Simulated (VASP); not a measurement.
Input of a VASP 6.6.1 run:

Contents of INCAR:

```
PREC = Accurate
ENCUT = 400
EDIFF = 1E-6
ISMEAR = 0
SIGMA = 0.1
LREAL = False
LASPH = True
NELM = 120
ALGO = Normal
ISIF = 2
LWAVE = False
LCHARG = False
GGA = PE
NBANDS = 52
GGA_COMPAT = False
```

KPOINTS

```
regular mesh
0
Gamma
  3 3 2
```

POSCAR

```
CsZn4AgAs3
1.0
    4.4943540000     -0.0817670000     -0.1041980000
   -0.0817670000      4.5945080000     -0.0289040000
   -0.2635810000     -0.0731150000     11.0472380000
Cs Zn As Ag
1 4 3 1
Direct
    0.9480924174      0.9813653282      0.5019240752
    0.9967061884      0.5372889983      0.1525942134
    0.5003202360      0.0305117490      0.1758981095
    0.9729955820      0.5299059152      0.8387887175
    0.5515135793     -0.0100345928      0.8480116543
    0.5320423390      0.4690054906      0.2886681614
    0.4950188501      0.5130848397      0.7194583097
    0.0283442631      0.9827028271      0.0085533106
    0.6261505179      0.4402621068      0.9934941175
```

Potentials or basis: VASP PAW PBE potentials, release 64 (Cs_sv, Zn, As, Ag).

The run is started by

```bash
$ cat potpaw_PBE.64/Cs_sv/POTCAR potpaw_PBE.64/Zn/POTCAR potpaw_PBE.64/As/POTCAR potpaw_PBE.64/Ag/POTCAR > POTCAR
$ mpirun -np 1 vasp_std > vasp.out
```

Problem. Estimate the largest force.

Solution. 1.973 eV/Å.

Problem. Estimate the pressure.

Solution. -0.1 GPa.

Problem. What does it give for the band gap on the k mesh?

Solution. Zero (an odd number of electrons rules out a gap without spin polarisation).

Stress tensor (GPa, compression positive):
```
-0.45  0.99  0.26
 0.99  0.78  0.87
 0.26  0.87 -0.50
```

Caveat: the k points lie up to 0.47 Å⁻¹ apart, too coarse for converged energies and pressures of a metal; spin-orbit coupling is left out, which moves the levels of the heavy elements.

Run time: the PBE single point behind this (9 atoms in its input) took 94 s of wall time on one MPI rank of Intel Xeon (Emerald Rapids). The host was shared with other jobs, which can slow a run.
